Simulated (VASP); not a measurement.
# SrCl2 (I4/mmm) in VASP: notebook

The runs below take SrCl2 through single point, with PBE, r2SCAN.

Everything below comes from runs of VASP 6.6.1. Logs are shortened: lines on timing, memory, paths and dates and some standing lists are left out, and cuts for length are marked.

**1. The cell of the first run**

The structure is tetragonal, space group I4/mmm (No. 139). The conventional cell has a = 4.946 Å, b = 4.946 Å, c = 6.807 Å, α = 90.00°, β = 90.00°, γ = 90.00°. Within 4.0 Å of Sr (site symmetry 4/mmm) lie 8 Cl at 3.00 Å. Within 4.0 Å of Cl (site symmetry -4m2) lie 4 Sr at 3.00 Å and 6 Cl at 3.40 to 3.50 Å.

**2. Single point, PBE (uniaxial x strain -2.7%)**

Input file INCAR:

```
ALGO = Normal
EDIFF = 1E-6
ENCUT = 520
GGA = PE
ISIF = 2
ISMEAR = -1
LASPH = True
LCHARG = False
LREAL = False
LWAVE = False
NBANDS = 19
NELM = 80
PREC = Accurate
SIGMA = 0.02
```

Input file KPOINTS:

```
k-points
0
Gamma
  6 6 6
```

Input file POSCAR:

```
SrCl2
1.0
    0.0000000000      3.4976509413      3.4976509413
    3.4035641309      0.0000000000      3.4976509413
    3.4035641309      3.4976509413      0.0000000000
Sr Cl
1 2
Direct
    0.0000000000      0.0000000000      0.0000000000
    0.2500000000      0.2500000000      0.2500000000
    0.7500000000      0.7500000000      0.7500000000
```

Potentials or basis: VASP PAW PBE potentials, release 64 (Sr_sv, Cl).

The run is started by

```console
$ cat potpaw_PBE.64/Sr_sv/POTCAR potpaw_PBE.64/Cl/POTCAR > POTCAR
$ mpirun -np 1 vasp_std > vasp.out
```

OUTCAR:

```text
EDIFF = 1E-6
   ENCUT = 520
   GGA = PE
   ISIF = 2
   ISMEAR = -1
   LASPH = True
   LREAL = False
   NELM = 80
   PREC = Accurate

 ion  position               nearest neighbor table
   1  0.000  0.000  0.000-   3 3.00   3 3.00   3 3.00   2 3.00   3 3.00   2 3.00   2 3.00   2 3.00

   2  0.250  0.250  0.250-   1 3.00   1 3.00   1 3.00   1 3.00
   3  0.750  0.750  0.750-   1 3.00   1 3.00   1 3.00   1 3.00

  LATTYP: Found a body centered tetragonal cell.
 ALAT       =     4.9464253976
 C/A-ratio  =     1.3761712175

  Lattice vectors:

 A1 = (  -3.4035641309,   0.0000000000,  -3.4976509413)
 A2 = (  -3.4035641309,   0.0000000000,   3.4976509413)
 A3 = (   3.4035641309,   3.4976509413,   0.0000000000)

Analysis of symmetry for initial positions (statically):
=====================================================================
 Subroutine PRICEL returns:
 Original cell was already a primitive cell.

 Routine SETGRP: Setting up the symmetry group for a
 body centered tetragonal supercell.

 Subroutine GETGRP returns: Found 16 space group operations
 (whereof 16 operations were pure point group operations)
 out of a pool of 16 trial point group operations.

The static configuration has the point symmetry D_4h.

Analysis of symmetry for dynamics (positions and initial velocities):
=====================================================================
 Subroutine PRICEL returns:
 Original cell was already a primitive cell.

 Routine SETGRP: Setting up the symmetry group for a
 body centered tetragonal supercell.

 Subroutine GETGRP returns: Found 16 space group operations
 (whereof 16 operations were pure point group operations)
 out of a pool of 16 trial point group operations.

The dynamic configuration has the point symmetry D_4h.

 Subroutine INISYM returns: Found 16 space group operations
 (whereof 16 operations are pure point group operations),
 and found     1 'primitive' translations

----------------------------------------------------------------------------------------

                                     Primitive cell

  volume of cell :      83.2754

  direct lattice vectors                    reciprocal lattice vectors
     0.000000000  3.497650941  3.497650941    -0.146904827  0.142953087  0.142953087
[... 85 lines left out ...]
   LASPH  =      T    aspherical Exc in radial PAW
   ENCUT  =  520.0 eV  38.22 Ry    6.18 a.u.   9.20  9.07  9.07*2*pi/ulx,y,z
   NELM   =     80;   NELMIN=  2; NELMDL= -5     # of ELM steps
   EDIFF  = 0.1E-05   stopping-criterion for ELM
   LREAL  =      F    real-space projection
   EDIFFG = 0.1E-04   stopping-criterion for IOM
   NSW    =      0    number of steps for IOM
   IBRION =     -1    ionic relax: 0-MD 1-quasi-New 2-CG
   NFREE  =      0    steps in history (QN), initial steepest desc. (CG)
   ISIF   =      2    stress and relaxation
   ISYM   =      2    0-nonsym 1-usesym 2-fastsym
   POTIM  = 0.5000    time-step for ionic-motion
   TEBEG  =    0.0;   TEEND  =   0.0 temperature during run
   PSTRESS=    0.0 pullay stress
   NELECT =      24.0000    total number of electrons
   NUPDOWN=      -1.0000    fix difference up-down
   EMIN   =  10.00;   EMAX   =-10.00  energy-range for DOS
   EFERMI =   0.00;   METHOD = LEGACY
   ISMEAR =    -1;   SIGMA  =   0.02  broadening in eV -4-tet -1-fermi 0-gaus
   EFERMI_NEDOS =   21; number of points for ismear=-14 and -15
   IALGO  =     38    algorithm
   IMIX   =      4    mixing-type and parameters
     AMIX     =   0.40;   BMIX     =  1.00
     AMIX_MAG =   1.60;   BMIX_MAG =  1.00
  volume/ion in A,a.u.               =      27.76       187.32
  Fermi-wavevector in a.u.,A,eV,Ry     =   1.081367  2.043487 15.910024  1.169354
  Thomas-Fermi vector in A             =   2.217381
   LORBIT       =      0    0 simple, 1 ext, 2 COOP (PROOUT), +10 PAW based schemes
   GGA     = PE    functional components
   LHFCALC =     F    Hartree Fock is set to
   AEXX    =    0.0000 exact exchange contribution
   IVDW    =     0    specifies the selected vdW correction
   LEPSILON=     F    determine dielectric tensor
   LRPA    =     F    only Hartree local field effects (RPA)
 non-spin polarized calculation
  energy-cutoff  :      520.00
  volume of cell :       83.28
 maximum number of plane-waves:      2264
 NGX is ok and might be reduce to    40

 number of electron      24.0000003 magnetization

 Free energy of the ion-electron system (eV)
  ---------------------------------------------------
  ext. energy  EPLUGINS =         0.00000000
  ---------------------------------------------------
  free energy    TOTEN  =       -12.76021306 eV

  energy without entropy =      -12.76021306  energy(sigma->0) =      -12.76021306

 E-fermi :   0.7969     XC(G=0):  -8.3663

 val. band max:        0.4011308245   @ k =   0.0000   0.5000   0.5000
 cond. band min:       5.6708562574   @ k =   0.0000   0.0000   0.0000
 fundamental gap:      5.2697254329
 Fermi energy:         0.7968982921

 k-point     1 :       0.0000    0.0000    0.0000
  band No.  band energies     occupation
      1     -32.5450      2.00000
      2     -14.5497      2.00000
      3     -14.5429      2.00000
      4     -14.5429      2.00000
      5     -13.0840      2.00000
      6     -12.1900      2.00000
[... 505 lines left out ...]
      6     -12.3378      2.00000
[... 11 lines left out ...]
     18       9.5714      0.00000
     19      10.2157      0.00000

 [... further k-points ...]

------------------------ aborting loop because EDIFF is reached ----------------------------------------

  FORCE on cell =-STRESS in cart. coord.  units (eV):
  Direction    XX          YY          ZZ          XY          YZ          ZX
  --------------------------------------------------------------------------------------
  -------------------------------------------------------------------------------------
  Total        1.4697332      0.7089026      0.7089026      0.0000000      0.0000000      0.0000000
  in kB       28.2769284     13.6389286     13.6389286      0.0000000      0.0000000      0.0000000
  external PRESSURE =      18.5182619 kB  Pullay stress =       0.0000000 kB

 VOLUME and BASIS-vectors are now :
 -----------------------------------------------------------------------------
  energy-cutoff  :      520.00
  volume of cell :       83.28
      direct lattice vectors                 reciprocal lattice vectors
     0.000000000  3.497650941  3.497650941    -0.146904827  0.142953087  0.142953087
     3.403564131  0.000000000  3.497650941     0.146904827 -0.142953087  0.142953087
     3.403564131  3.497650941  0.000000000     0.146904827  0.142953087 -0.142953087

 POSITION                                       TOTAL-FORCE (eV/Angst)
 -----------------------------------------------------------------------------------
      0.00000      0.00000      0.00000        -0.000000      0.000000     -0.000000
      1.70178      1.74883      1.74883         0.000000      0.000000      0.000000
      5.10535      5.24648      5.24648        -0.000000     -0.000000      0.000000
 -----------------------------------------------------------------------------------
    total drift:                               -0.000000     -0.000000      0.000000

  FREE ENERGIE OF THE ION-ELECTRON SYSTEM (eV)
  ---------------------------------------------------
  free  energy   TOTEN  =       -12.7602130565 eV

  energy  without entropy=      -12.7602130565  energy(sigma->0) =      -12.76021306
```

OSZICAR:

```text
N       E                     dE             d eps       ncg     rms          rms(c)
DAV:   1     0.145432884449E+03    0.14543E+03   -0.11401E+04  1140   0.113E+03
DAV:   2    -0.334509496454E+01   -0.14878E+03   -0.14464E+03  1477   0.225E+02
DAV:   3    -0.127265374024E+02   -0.93814E+01   -0.93513E+01  1546   0.564E+01
DAV:   4    -0.130285211580E+02   -0.30198E+00   -0.30148E+00  1866   0.843E+00
DAV:   5    -0.130318264390E+02   -0.33053E-02   -0.33049E-02  1623   0.825E-01    0.135E+01
DAV:   6    -0.127429645137E+02    0.28886E+00   -0.57600E-01  1305   0.427E+00    0.865E+00
DAV:   7    -0.127529558804E+02   -0.99914E-02   -0.37055E-01  1549   0.366E+00    0.208E+00
DAV:   8    -0.127577375104E+02   -0.47816E-02   -0.55509E-02  1307   0.130E+00    0.416E-01
DAV:   9    -0.127587476326E+02   -0.10101E-02   -0.19870E-03  1479   0.270E-01    0.151E-01
DAV:  10    -0.127600819110E+02   -0.13343E-02   -0.93372E-04  1237   0.179E-01    0.384E-02
DAV:  11    -0.127601900991E+02   -0.10819E-03   -0.74176E-05  1480   0.484E-02    0.417E-02
DAV:  12    -0.127602124790E+02   -0.22380E-04   -0.26509E-05  1226   0.260E-02    0.758E-03
DAV:  13    -0.127602130565E+02   -0.57750E-06   -0.87654E-07  1415   0.563E-03
   1 F= -.12760213E+02 E0= -.12760213E+02  d E =-.106721E-10
```

Run time: 42 s. Hardware: 1 thread of AMD EPYC 7R13, shared host; peak memory 0.23 GiB.

What came out:

* Free energy: -12.7602 eV
* Pressure: 1.9 GPa
* Band gap on the k mesh: 5.27 eV (least direct gap 5.38 eV)

Stress tensor (GPa, compression positive):
```
2.83 0.00 0.00
0.00 1.36 0.00
0.00 0.00 1.36
```

Levels at points of the mesh, in eV from the valence-band top:
```tsv
k point	band 10	band 11	band 12	band 13	band 14	band 15
(0.00, 0.00, 0.00)	-0.53	-0.53	-0.32	5.27	5.88	6.09
(0.50, 0.00, 0.00)	-1.47	-1.20	-1.18	6.58	6.63	7.45
(0.50, 0.50, 0.00)	-0.63	-0.39	-0.17	5.37	6.90	7.54
(0.00, 0.50, 0.50)	-0.58	-0.58	0.00	5.38	7.11	7.52
```

Caveat: the cell differs from its parent crystal (uniaxial x strain -2.7%). A k mesh can miss the band edges.

**3. Single point, PBE (epitaxial xy strain +3.8%)**

Input file INCAR:

```
PREC     = Accurate       # precision mode
ENCUT    = 520            # plane-wave cutoff, eV
EDIFF    = 1E-6           # SCF threshold, eV
ISMEAR   = -1             # smearing method
SIGMA    = 0.02           # smearing width, eV
LREAL    = False          # projectors in reciprocal space
LASPH    = True           # aspherical terms in the spheres
NELM     = 60             # most SCF steps
ALGO     = Normal         # electronic algorithm
ISIF     = 2              # what is computed and relaxed
LWAVE    = False          # write WAVECAR
LCHARG   = True           # write CHGCAR
GGA      = PE             # functional
LELF     = True           # ELF
LVHAR    = True         
NBANDS   = 19             # bands
```

Input file KPOINTS:

```
Automatic mesh
0
Gamma
  6 6 6
```

Input file POSCAR:

```
SrCl2
1.0
    0.0000000000      3.6316109723      3.4365666580
    3.6316109723      0.0000000000      3.4365666580
    3.6316109723      3.6316109723      0.0000000000
Sr Cl
1 2
Direct
    0.0000000000      0.0000000000      0.0000000000
    0.2500000000      0.2500000000      0.2500000000
    0.7500000000      0.7500000000      0.7500000000
```

Potentials or basis: VASP PAW PBE potentials, release 64 (Sr_sv, Cl).

The run is started by

```console
$ cat potpaw_PBE.64/Sr_sv/POTCAR potpaw_PBE.64/Cl/POTCAR > POTCAR
$ mpirun -np 1 vasp_std > vasp.out
```

It took 57 s on 1 thread of AMD EPYC 7R13, shared host; peak memory 0.25 GiB.

It converged, with:

```
Free energy            : -12.7538 eV
Pressure               : -1.1 GPa
Band gap on the k mesh : 4.80 eV (least direct gap 5.06 eV)
```

Stress tensor (GPa, compression positive):
```
-1.97  0.00  0.00
 0.00 -1.97  0.00
 0.00  0.00  0.67
```

Levels at points of the mesh, in eV from the valence-band top:
```tsv
k point	band 10	band 11	band 12	band 13	band 14	band 15
(0.00, 0.00, 0.00)	-0.67	-0.67	-0.26	4.80	5.70	6.09
(0.50, 0.00, 0.00)	-1.43	-1.21	-1.16	6.36	6.45	7.00
(0.50, 0.50, 0.00)	-0.65	-0.65	0.00	5.27	6.86	7.19
(0.50, 0.00, 0.50)	-0.76	-0.32	-0.30	5.28	6.50	7.21
```

Caveat: the cell differs from its parent crystal (epitaxial xy strain +3.8%). A k mesh can miss the band edges.

(Part 1 of 2 ends here.)
